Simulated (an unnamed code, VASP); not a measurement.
# One calculation of FeS2, two programs

```
CELL_PARAMETERS angstrom
4.43892 0.00000 0.00000
0.00000 5.40978 0.00000
0.00000 0.00000 3.38934
ATOMIC_POSITIONS crystal
Fe 0.00000 0.00000 0.00000
Fe 0.50000 0.50000 0.50000
S 0.20627 0.37518 0.00000
S 0.29373 0.87518 0.50000
S 0.79373 0.62482 0.00000
S 0.70627 0.12482 0.50000
```

Alike in both runs: task single point; functional PBE; k mesh 6 × 6 × 8; occupations gaussian, width 0.02 eV; no spin polarisation.

|  | VASP | unnamed code |
| --- | --- | --- |
| version | VASP 6.6.1 | unnamed code |
| potentials or method | VASP PAW PBE potentials, release 64 (Fe, S) | scalar-relativistic, plane waves, PAW |
| plane-wave cutoff (eV) | 600 | 420 |
| valence electrons in the cell | 40 | 56 |

VASP gave:

* gap on the k mesh at the Fermi level (eV): 0.88
* least direct gap on the mesh (eV): 1.20

Question: Estimate the unnamed code's values.

Answer: gap on the k mesh at the Fermi level (eV): 0.90; least direct gap on the mesh (eV): 1.21.

VASP's potentials hold 40 valence electrons a cell and the unnamed code's 56, so a difference there can come from the potentials and not from the codes.

Cost of the runs:

- unnamed code: 18 s of wall time on 2 threads of an Arm Neoverse V2, started by `dft run input.yaml --threads 2 --pin off --max-ram 5120MiB --backend cpu --events-out ev --progress --plain --runs-dir out`.

Each time is that of a single run on a host shared with other jobs, which can slow it. A time includes anything else that the run computed. The unnamed code was a development build.
